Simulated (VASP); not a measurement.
# Sn (Fd-3m) in VASP: a series of runs, part 2 of 2

VASP 6.6.1. Earlier steps stand in the parts before.

## Step 3: Single point, PBE (strained)

INCAR

```
SYSTEM = Sn
PREC = Accurate
ENCUT = 500
EDIFF = 1E-6
ISMEAR = 0
SIGMA = 0.1
LREAL = .False.
LASPH = .True.
NELM = 120
ALGO = Normal
ISIF = 2
LWAVE = .False.
LCHARG = .True.
GGA = PE
LELF = .True.
LVHAR = .True.
NBANDS = 21
GGA_COMPAT = .False.
```

KPOINTS

```
regular mesh
0
Gamma
  12 12 12
  0 0 0
```

POSCAR

```
Sn
1.0
    0.0000000000      3.3219365120      3.3219365120
    3.3219365120      0.0000000000      3.3219365120
    3.3219365120      3.3219365120      0.0000000000
Sn
2
Direct
    0.5000000000      0.5000000000      0.5000000000
    0.7500000000      0.7500000000      0.7500000000
```

Potentials or basis: VASP PAW PBE potentials, release 64 (Sn_d).

On the command line:

```bash
$ cat potpaw_PBE.64/Sn_d/POTCAR > POTCAR
$ mpirun -np 1 vasp_std > vasp.out
```

OUTCAR:

```text
SYSTEM = Sn
   PREC = Accurate
   ENCUT = 500
   EDIFF = 1E-6
   ISMEAR = 0
   LREAL = .False.
   LASPH = .True.
   NELM = 120
   ISIF = 2
   GGA = PE

 ion  position               nearest neighbor table
   1  0.500  0.500  0.500-   2 2.88   2 2.88   2 2.88   2 2.88
   2  0.750  0.750  0.750-   1 2.88   1 2.88   1 2.88   1 2.88

  LATTYP: Found a face centered cubic cell.
 ALAT       =     6.6438730240

  Lattice vectors:

 A1 = (   0.0000000000,   3.3219365120,   3.3219365120)
 A2 = (   3.3219365120,   0.0000000000,   3.3219365120)
 A3 = (   3.3219365120,   3.3219365120,   0.0000000000)

Analysis of symmetry for initial positions (statically):
=====================================================================
 Subroutine PRICEL returns:
 Original cell was already a primitive cell.

 Routine SETGRP: Setting up the symmetry group for a
 face centered cubic supercell.

 Subroutine GETGRP returns: Found 48 space group operations
 (whereof 24 operations were pure point group operations)
 out of a pool of 48 trial point group operations.

The static configuration has the point symmetry T_d .
 The point group associated with its full space group is O_h .

Analysis of symmetry for dynamics (positions and initial velocities):
=====================================================================
 Subroutine PRICEL returns:
 Original cell was already a primitive cell.

 Routine SETGRP: Setting up the symmetry group for a
 face centered cubic supercell.

 Subroutine GETGRP returns: Found 48 space group operations
 (whereof 24 operations were pure point group operations)
 out of a pool of 48 trial point group operations.

The dynamic configuration has the point symmetry T_d .
 The point group associated with its full space group is O_h .

 Subroutine INISYM returns: Found 48 space group operations
 (whereof 24 operations are pure point group operations),
 and found     1 'primitive' translations

[... 111 lines left out ...]
   IALGO  =     38    algorithm
   IMIX   =      4    mixing-type and parameters
     AMIX     =   0.40;   BMIX     =  1.00
     AMIX_MAG =   1.60;   BMIX_MAG =  1.00
  volume/ion in A,a.u.               =      36.66       247.38
  Fermi-wavevector in a.u.,A,eV,Ry     =   1.187753  2.244528 19.194521  1.410757
  Thomas-Fermi vector in A             =   2.323898
   LORBIT       =      0    0 simple, 1 ext, 2 COOP (PROOUT), +10 PAW based schemes
   GGA     = PE    functional components
   LHFCALC =     F    Hartree Fock is set to
   AEXX    =    0.0000 exact exchange contribution
   IVDW    =     0    specifies the selected vdW correction
   LEPSILON=     F    determine dielectric tensor
   LRPA    =     F    only Hartree local field effects (RPA)
 non-spin polarized calculation
 Gauss-broadening in eV      SIGMA  =   0.10
  energy-cutoff  :      500.00
  volume of cell :       73.32
 maximum number of plane-waves:      1880
 NGX is ok and might be reduce to    36

 number of electron      28.0000004 magnetization

 Free energy of the ion-electron system (eV)
  ---------------------------------------------------
  ext. energy  EPLUGINS =         0.00000000
  ---------------------------------------------------
  free energy    TOTEN  =        -7.69303243 eV

  energy without entropy =       -7.69173852  energy(sigma->0) =       -7.69238548

 E-fermi :   4.9002     XC(G=0):  -8.5715

 val. band max:        4.8825409920   @ k =   0.0833   0.0000   0.0000
 cond. band min:       4.9524102062   @ k =   0.3333   0.0000   0.0000
 fundamental gap:      0.0698692141
 Fermi energy:         4.9001717351

 k-point     1 :       0.0000    0.0000    0.0000
  band No.  band energies     occupation
      1     -16.6381      2.00000
      2     -16.6381      2.00000
      3     -16.6381      2.00000
      4     -16.5876      2.00000
      5     -16.5876      2.00000
      6     -16.3319      2.00000
[... 565 lines left out ...]
     20      12.6086      0.00000
     21      12.8155      0.00000

 [... further k-points ...]

------------------------ aborting loop because EDIFF is reached ----------------------------------------

  FORCE on cell =-STRESS in cart. coord.  units (eV):
  Direction    XX          YY          ZZ          XY          YZ          ZX
  --------------------------------------------------------------------------------------
  -------------------------------------------------------------------------------------
  Total        0.0711991      0.0711991      0.0711991      0.0000000      0.0000000      0.0000000
  in kB        1.5558972      1.5558972      1.5558972      0.0000000      0.0000000      0.0000000
  external PRESSURE =       1.5558972 kB  Pullay stress =       0.0000000 kB

 VOLUME and BASIS-vectors are now :
 -----------------------------------------------------------------------------
  energy-cutoff  :      500.00
  volume of cell :       73.32
      direct lattice vectors                 reciprocal lattice vectors
     0.000000000  3.321936512  3.321936512    -0.150514616  0.150514616  0.150514616
     3.321936512  0.000000000  3.321936512     0.150514616 -0.150514616  0.150514616
     3.321936512  3.321936512  0.000000000     0.150514616  0.150514616 -0.150514616

 POSITION                                       TOTAL-FORCE (eV/Angst)
 -----------------------------------------------------------------------------------
      3.32194      3.32194      3.32194         0.000000      0.000000      0.000000
      4.98290      4.98290      4.98290        -0.000000     -0.000000     -0.000000
 -----------------------------------------------------------------------------------
    total drift:                                0.000000      0.000000      0.000000

  FREE ENERGIE OF THE ION-ELECTRON SYSTEM (eV)
  ---------------------------------------------------
  free  energy   TOTEN  =        -7.6930324297 eV

  energy  without entropy=       -7.6917385228  energy(sigma->0) =       -7.69238548
```

It took 2.5 min on 1 thread of Intel Xeon 8259CL, shared host; peak memory 0.24 GiB.

What came out:

```yaml
Free_energy: -7.6930 eV
Pressure: 0.2 GPa
Band_gap_on_the_k_mesh: zero (bands 14 and 15 overlap by 0.22 eV)
```

Levels at points of the mesh, in eV from the Fermi level:
| k point | band 11 | band 12 | band 13 | band 14 | band 15 | band 16 | band 17 | band 18 |
| --- | --- | --- | --- | --- | --- | --- | --- | --- |
| (0.00, 0.00, 0.00) | -10.13 | -1.10 | 0.11 | 0.11 | 0.11 | 2.17 | 2.17 | 2.17 |
| (0.50, 0.00, 0.00) | -8.65 | -6.03 | -0.99 | -0.99 | -0.11 | 3.22 | 3.22 | 5.71 |
| (0.50, 0.50, 0.00) | -7.26 | -7.26 | -2.22 | -2.22 | 0.92 | 0.92 | 7.30 | 7.30 |

Caveat: the cell differs from its parent crystal (strained); spin-orbit coupling is left out, which moves the levels of the heavy elements.

## Step 4: Single point, PBE

This run uses another cell than the first one, of 37.58 Å³/atom.

INCAR

```
PREC = Accurate
ENCUT = 500
EDIFF = 1E-6
ISMEAR = 0
SIGMA = 0.1
LREAL = False
LASPH = True
NELM = 120
ALGO = Normal
ISIF = 2
LWAVE = False
LCHARG = False
GGA = PE
NBANDS = 21
GGA_COMPAT = False
```

KPOINTS

```
regular mesh
0
Gamma
  12 12 12
```

POSCAR

```
Sn
1.0
    0.0000000000      3.3494916560      3.3494916560
    3.3494916560      0.0000000000      3.3494916560
    3.3494916560      3.3494916560      0.0000000000
Sn
2
Direct
    0.5000000000      0.5000000000      0.5000000000
    0.7500000000      0.7500000000      0.7500000000
```

On the command line:

```bash
$ cat potpaw_PBE.64/Sn_d/POTCAR > POTCAR
$ mpirun -np 1 vasp_std > vasp.out
```

Run time: 2.3 min. Hardware: 1 thread of Intel Xeon 8259CL, shared host; peak memory 0.24 GiB.

It converged, with:

| Item | Value |
| --- | --- |
| Free energy | -7.6902 eV |
| Pressure | -0.7 GPa |
| Band gap on the k mesh | zero (bands 14 and 15 overlap by 0.26 eV) |

Levels at points of the mesh, in eV from the Fermi level:
```tsv
k point	band 11	band 12	band 13	band 14	band 15	band 16	band 17	band 18
(0.00, 0.00, 0.00)	-9.97	-1.25	0.12	0.12	0.12	2.17	2.17	2.17
(0.50, 0.00, 0.00)	-8.53	-5.94	-0.95	-0.95	-0.15	3.22	3.22	5.72
(0.50, 0.50, 0.00)	-7.18	-7.18	-2.14	-2.14	0.95	0.95	7.16	7.16
```

Caveat: spin-orbit coupling is left out, which moves the levels of the heavy elements.

## Step 5: The runs side by side

```csv
level,potentials or basis,cell,gap on the mesh (eV),pressure (GPa)
LDA,"VASP PAW LDA potentials, release 64 (Sn_d)","a = 4.663 Å, angles 60.0°, 2 atoms",none,-2.2
PBE,"VASP PAW PBE potentials, release 64 (Sn_d)","a = 4.698 Å, angles 60.0°, 2 atoms",none,0.2
PBE,"VASP PAW PBE potentials, release 64 (Sn_d)","a = 4.737 Å, angles 60.0°, 2 atoms",none,-0.7
```

Alike in all rows: task single point; no spin polarisation; k mesh 12 × 12 × 12; cutoff (eV) 500; smearing gaussian 0.1 eV.

Caveats: spin-orbit coupling is left out, which moves the levels of the heavy elements.

Absolute energies hang on the potentials; compare differences alone.

The gap in the log of VASP goes by the Fermi energy; the results here count the filled bands.